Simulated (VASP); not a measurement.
# Mg2HN (R-3m) in VASP: single point with PBEsol

Aim: the single point of Mg2HN with PBEsol.

All numbers are computed with VASP 6.6.1; they aren't measurements. Logs are shortened: lines on timing, memory, paths and dates and some standing lists are left out, and cuts for length are marked.

## 1. The cell of the first run

Symmetry: R-3m, No. 166, trigonal system. The conventional cell has a = 3.307 Å, b = 3.307 Å, c = 16.394 Å, α = 90.00°, β = 90.00°, γ = 120.00°. Within 3.0 Å of Mg (site symmetry 3m) lie 3 N at 2.25 Å and 3 H at 2.46 Å. Within 3.2 Å of H (site symmetry -3m) lie 6 Mg at 2.46 Å. N (site symmetry -3m) has 6 Mg at 2.25 Å within 3.0 Å.

## 2. Single point, PBEsol (Sr replaced by Mg, lengths x 0.868, strained)

File INCAR:

```
  PREC = Accurate
  ENCUT = 520
  EDIFF = 1E-6
  ISMEAR = 0
  SIGMA = 0.1
  LREAL = F
  LASPH = T
  NELM = 100
  ALGO = Normal
  ISIF = 2
  LWAVE = F
  LCHARG = F
  GGA = PS
  NBANDS = 13
```

File KPOINTS:

```
regular mesh
0
Gamma
  6 6 6
```

File POSCAR:

```
Mg2HN
1.0
    1.6533147628      0.9545417234      5.4646007443
   -1.6533147628      0.9545417234      5.4646007443
    0.0000000000     -1.9090834467      5.4646007443
Mg H N
2 1 1
Direct
    0.7612558800      0.7612558800      0.7612558800
    0.2387441200      0.2387441200      0.2387441200
    0.0000000000      0.0000000000      0.0000000000
    0.5000000000      0.5000000000      0.5000000000
```

Potentials or basis: VASP PAW PBE potentials, release 64 (Mg, H, N).

On the command line:

```sh
cat potpaw_PBE.64/Mg/POTCAR potpaw_PBE.64/H/POTCAR potpaw_PBE.64/N/POTCAR > POTCAR
mpirun -np 1 vasp_std > vasp.out
```

OUTCAR:

```text
PREC = Accurate
   ENCUT = 520
   EDIFF = 1E-6
   ISMEAR = 0
   LREAL = F
   LASPH = T
   NELM = 100
   ISIF = 2
   GGA = PS

 ion  position               nearest neighbor table
   1  0.761  0.761  0.761-   4 2.25   4 2.25   4 2.25   2 3.04   2 3.04   2 3.04   2 3.64   2 3.64
                             2 3.64
   2  0.239  0.239  0.239-   4 2.25   4 2.25   4 2.25   1 3.04   1 3.04   1 3.04   1 3.64   1 3.64
                             1 3.64
   3  0.000  0.000  0.000-
   4  0.500  0.500  0.500-   2 2.25   2 2.25   1 2.25   1 2.25   2 2.25   1 2.25

  LATTYP: Found a trigonal (rhomboedric) cell.
 ALAT       =     5.7884765613
 COS(alpha) =     0.8368404402

  Lattice vectors:

 A1 = (   1.6533147628,   0.9545417234,   5.4646007443)
 A2 = (  -1.6533147628,   0.9545417234,   5.4646007443)
 A3 = (   0.0000000000,  -1.9090834467,   5.4646007443)

Analysis of symmetry for initial positions (statically):
=====================================================================
 Subroutine PRICEL returns:
 Original cell was already a primitive cell.

 Routine SETGRP: Setting up the symmetry group for a
 trigonal (rhombohedral) supercell.

 Subroutine GETGRP returns: Found 12 space group operations
 (whereof 12 operations were pure point group operations)
 out of a pool of 12 trial point group operations.

The static configuration has the point symmetry D_3d.

Analysis of symmetry for dynamics (positions and initial velocities):
=====================================================================
 Subroutine PRICEL returns:
 Original cell was already a primitive cell.

 Routine SETGRP: Setting up the symmetry group for a
 trigonal (rhombohedral) supercell.

 Subroutine GETGRP returns: Found 12 space group operations
 (whereof 12 operations were pure point group operations)
 out of a pool of 12 trial point group operations.

The dynamic configuration has the point symmetry D_3d.

 Subroutine INISYM returns: Found 12 space group operations
 (whereof 12 operations are pure point group operations),
 and found     1 'primitive' translations

----------------------------------------------------------------------------------------

                                     Primitive cell

  volume of cell :      51.7440

  direct lattice vectors                    reciprocal lattice vectors
     1.653314763  0.954541723  5.464600744     0.302422752  0.174603857  0.060998662
    -1.653314763  0.954541723  5.464600744    -0.302422752  0.174603857  0.060998662
     0.000000000 -1.909083447  5.464600744     0.000000000 -0.349207714  0.060998662

  length of vectors
     5.788476561  5.788476561  5.788476561     0.354495225  0.354495225  0.354495225

  position of ions in fractional coordinates (direct lattice)
     0.761255880  0.761255880  0.761255880
     0.238744120  0.238744120  0.238744120
     0.000000000  0.000000000  0.000000000
     0.500000000  0.500000000  0.500000000

  ion indices of the primitive-cell ions
   primitive index   ion index
                 1           1
                 2           2
                 3           3
                 4           4

----------------------------------------------------------------------------------------

 KPOINTS: regular mesh

Automatic generation of k-mesh.
 Grid dimensions read from file:
 generate k-points for:    6    6    6

 Generating k-lattice:

  Cartesian coordinates                     Fractional coordinates (reciprocal lattice)
     0.050403792  0.029100643  0.010166444     0.166666667  0.000000000 -0.000000000
    -0.050403792  0.029100643  0.010166444     0.000000000  0.166666667 -0.000000000
     0.000000000 -0.058201286  0.010166444     0.000000000  0.000000000  0.166666667

  Length of vectors
     0.059082537  0.059082537  0.059082537

  Shift w.r.t. Gamma in fractional coordinates (k-lattice)
     0.000000000  0.000000000  0.000000000

 Subroutine IBZKPT returns following result:
 ===========================================

 Found     32 irreducible k-points:

 Following reciprocal coordinates:
            Coordinates               Weight
  0.000000  0.000000  0.000000      1.000000
  0.166667 -0.000000 -0.000000      6.000000
  0.333333  0.000000 -0.000000      6.000000
  0.500000 -0.000000 -0.000000      3.000000
  0.166667  0.166667 -0.000000      6.000000
  0.333333  0.166667 -0.000000     12.000000
[... 16 lines left out ...]
  0.500000  0.500000  0.166667      6.000000
 -0.333333  0.500000  0.166667     12.000000
 [... further k-points ...]
   k-points           NKPTS =     32   k-points in BZ     NKDIM =     32   number of bands    NBANDS=     13
   number of dos      NEDOS =    301   number of ions     NIONS =      4
   total plane-waves  NPLWV = 110592
   dimension x,y,z NGX =    48 NGY =   48 NGZ =   48
   dimension x,y,z NGXF=    96 NGYF=   96 NGZF=   96
   ions per type =               2   1   1
   NGX,Y,Z   is equivalent  to a cutoff of  13.79, 13.79, 13.79 a.u.
   NGXF,Y,Z  is equivalent  to a cutoff of  27.57, 27.57, 27.57 a.u.
 SYSTEM =  unknown system
   PREC   = accura    normal or accurate (medium, high low for compatibility)
   ISTART =      0    job   : 0-new  1-cont  2-samecut
   ICHARG =      2    charge: 1-file 2-atom 10-const
   ISPIN  =      1    spin polarized calculation?
   LNONCOLLINEAR =      F non collinear calculations
   LSORBIT =      F    spin-orbit coupling
   LASPH  =      T    aspherical Exc in radial PAW
   ENCUT  =  520.0 eV  38.22 Ry    6.18 a.u.  10.76 10.76 10.76*2*pi/ulx,y,z
   NELM   =    100;   NELMIN=  2; NELMDL= -5     # of ELM steps
   EDIFF  = 0.1E-05   stopping-criterion for ELM
   LREAL  =      F    real-space projection
   EDIFFG = 0.1E-04   stopping-criterion for IOM
   NSW    =      0    number of steps for IOM
   IBRION =     -1    ionic relax: 0-MD 1-quasi-New 2-CG
   NFREE  =      0    steps in history (QN), initial steepest desc. (CG)
   ISIF   =      2    stress and relaxation
   ISYM   =      2    0-nonsym 1-usesym 2-fastsym
   POTIM  = 0.5000    time-step for ionic-motion
   TEBEG  =    0.0;   TEEND  =   0.0 temperature during run
   PSTRESS=    0.0 pullay stress
   NELECT =      10.0000    total number of electrons
   NUPDOWN=      -1.0000    fix difference up-down
   EMIN   =  10.00;   EMAX   =-10.00  energy-range for DOS
   EFERMI =   0.00;   METHOD = LEGACY
   ISMEAR =     0;   SIGMA  =   0.10  broadening in eV -4-tet -1-fermi 0-gaus
   EFERMI_NEDOS =   21; number of points for ismear=-14 and -15
   IALGO  =     38    algorithm
   IMIX   =      4    mixing-type and parameters
     AMIX     =   0.40;   BMIX     =  1.00
     AMIX_MAG =   1.60;   BMIX_MAG =  1.00
  volume/ion in A,a.u.               =      12.94        87.30
  Fermi-wavevector in a.u.,A,eV,Ry     =   0.946502  1.788629 12.188992  0.895866
  Thomas-Fermi vector in A             =   2.074506
   LORBIT       =      0    0 simple, 1 ext, 2 COOP (PROOUT), +10 PAW based schemes
   GGA     = PS    functional components
   LHFCALC =     F    Hartree Fock is set to
   AEXX    =    0.0000 exact exchange contribution
   IVDW    =     0    specifies the selected vdW correction
   LEPSILON=     F    determine dielectric tensor
   LRPA    =     F    only Hartree local field effects (RPA)
 non-spin polarized calculation
 Gauss-broadening in eV      SIGMA  =   0.10
  energy-cutoff  :      520.00
  volume of cell :       51.74
 maximum number of plane-waves:      1413
 NGX is ok and might be reduce to    48
   NGX = 21   NGY = 21   NGZ = 21

 number of electron      10.0000000 magnetization

 Free energy of the ion-electron system (eV)
  ---------------------------------------------------
  ext. energy  EPLUGINS =         0.00000000
  ---------------------------------------------------
  free energy    TOTEN  =       -17.05892291 eV

  energy without entropy =      -17.05624741  energy(sigma->0) =      -17.05758516

 E-fermi :   2.6419     XC(G=0):  -9.3010

 val. band max:        2.5899960609   @ k =   0.0000   0.0000   0.0000
 cond. band min:       2.9425715399   @ k =  -0.3333   0.1667   0.1667
 fundamental gap:      0.3525754791
 Fermi energy:         2.6418665479

 k-point     1 :       0.0000    0.0000    0.0000
  band No.  band energies     occupation
      1     -10.4293      2.00000
      2      -3.7256      2.00000
      3      -1.0688      2.00000
      4       2.5900      1.53678
      5       2.5900      1.53678
      6       6.9683      0.00000
      7       6.9859      0.00000
      8       9.5968      0.00000
      9      13.6827      0.00000
     10      13.6827      0.00000
     11      14.1285      0.00000
     12      14.1285      0.00000
     13      14.3299      0.00000

 k-point     2 :       0.1667   -0.0000   -0.0000
  band No.  band energies     occupation
      1     -10.2009      2.00000
      2      -3.4014      2.00000
      3      -0.6667      2.00000
      4       1.4304      2.00000
      5       2.3779      1.99981
      6       6.6703      0.00000
      7       7.4065      0.00000
      8       8.5858      0.00000
      9      11.4825      0.00000
     10      11.9080      0.00000
     11      12.2341      0.00000
     12      14.0208      0.00000
     13      14.3649      0.00000

 k-point     3 :       0.3333    0.0000   -0.0000
  band No.  band energies     occupation
      1      -9.6805      2.00000
      2      -2.6022      2.00000
      3      -0.2028      2.00000
      4       0.4278      2.00000
      5       1.9985      2.00000
      6       4.3431      0.00000
      7       6.0367      0.00000
      8       9.6335      0.00000
      9      10.3998      0.00000
     10      10.4905      0.00000
     11      11.2282      0.00000
     12      12.4742      0.00000
     13      15.1008      0.00000
[... 305 lines left out ...]
 k-point    23 :       0.5000    0.5000    0.1667
  band No.  band energies     occupation
      1      -9.6608      2.00000
      2      -2.7647      2.00000
      3      -0.6419      2.00000
      4       1.0101      2.00000
      5       1.9856      2.00000
      6       5.1153      0.00000
      7       6.1201      0.00000
      8       9.1959      0.00000
      9       9.5803      0.00000
     10      10.6829      0.00000
     11      10.9761      0.00000
     12      12.8614      0.00000
     13      14.0868      0.00000

 k-point    24 :      -0.3333    0.5000    0.1667
  band No.  band energies     occupation
      1      -9.3788      2.00000
      2      -1.7583      2.00000
      3      -1.0041      2.00000
      4       0.6488      2.00000
      5       1.1848      2.00000
      6       4.5364      0.00000
      7       6.5460      0.00000
      8       7.3433      0.00000
      9       9.0813      0.00000
     10       9.8307      0.00000
     11      11.6204      0.00000
     12      13.3425      0.00000
     13      14.3260      0.00000

 [... further k-points ...]

------------------------ aborting loop because EDIFF is reached ----------------------------------------

  FORCE on cell =-STRESS in cart. coord.  units (eV):
  Direction    XX          YY          ZZ          XY          YZ          ZX
  --------------------------------------------------------------------------------------
  -------------------------------------------------------------------------------------
  Total       -3.7328134     -3.7328134     -5.6887150      0.0000000     -0.0000000      0.0000000
  in kB     -115.5810716   -115.5810716   -176.1426859      0.0000000     -0.0000000      0.0000000
  external PRESSURE =    -135.7682764 kB  Pullay stress =       0.0000000 kB

 VOLUME and BASIS-vectors are now :
 -----------------------------------------------------------------------------
  energy-cutoff  :      520.00
  volume of cell :       51.74
      direct lattice vectors                 reciprocal lattice vectors
     1.653314763  0.954541723  5.464600744     0.302422752  0.174603857  0.060998662
    -1.653314763  0.954541723  5.464600744    -0.302422752  0.174603857  0.060998662
     0.000000000 -1.909083447  5.464600744     0.000000000 -0.349207714  0.060998662

 POSITION                                       TOTAL-FORCE (eV/Angst)
 -----------------------------------------------------------------------------------
      0.00000      0.00000     12.47988         0.000000      0.000000      1.888772
      0.00000      0.00000      3.91392         0.000000     -0.000000     -1.888772
      0.00000      0.00000      0.00000         0.000000     -0.000000      0.000000
      0.00000      0.00000      8.19690         0.000000      0.000000      0.000000
 -----------------------------------------------------------------------------------
    total drift:                                0.000000      0.000000     -0.000000

  FREE ENERGIE OF THE ION-ELECTRON SYSTEM (eV)
  ---------------------------------------------------
  free  energy   TOTEN  =       -17.0589229116 eV

  energy  without entropy=      -17.0562474081  energy(sigma->0) =      -17.05758516
```

Wall time 57 s (1 thread of AMD EPYC 7R43 (Zen 3), shared host); peak memory 0.29 GiB.

Results:

| Property | Result |
| --- | --- |
| Free energy | -17.0589 eV |
| Pressure | -13.6 GPa |
| Largest force | 1.889 eV/Å |
| Band gap on the k mesh | zero (band 5 reaches 2.59 eV, above the bottom of band 6 at 2.54 eV) |

Forces on the atoms (eV/Å):
```
Mg   0.000  0.000  1.889
Mg   0.000  0.000 -1.889
H    0.000  0.000  0.000
N    0.000  0.000  0.000
```

Stress tensor (GPa, compression positive):
```
-11.56   0.00   0.00
  0.00 -11.56   0.00
  0.00   0.00 -17.61
```

Levels at points of the mesh, in eV from the Fermi level:
| k point | band 3 | band 4 | band 5 | band 6 | band 7 | band 8 |
| --- | --- | --- | --- | --- | --- | --- |
| (0.00, 0.00, 0.00) | -3.71 | -0.05 | -0.05 | 4.33 | 4.34 | 6.95 |
| (0.50, 0.00, 0.00) | -3.01 | -1.56 | -0.82 | -0.10 | 2.91 | 7.01 |
| (0.50, 0.50, 0.00) | -4.05 | -2.51 | -0.83 | 1.51 | 5.20 | 5.55 |
| (0.50, 0.50, 0.50) | -1.48 | -0.05 | -0.05 | 0.82 | 6.53 | 7.37 |

Caveat: the k points lie up to 0.37 Å⁻¹ apart; the cell differs from its parent crystal (Sr replaced by Mg, lengths x 0.868, strained); the PAW data sets were made with another functional, which shifts forces and pressure a little.
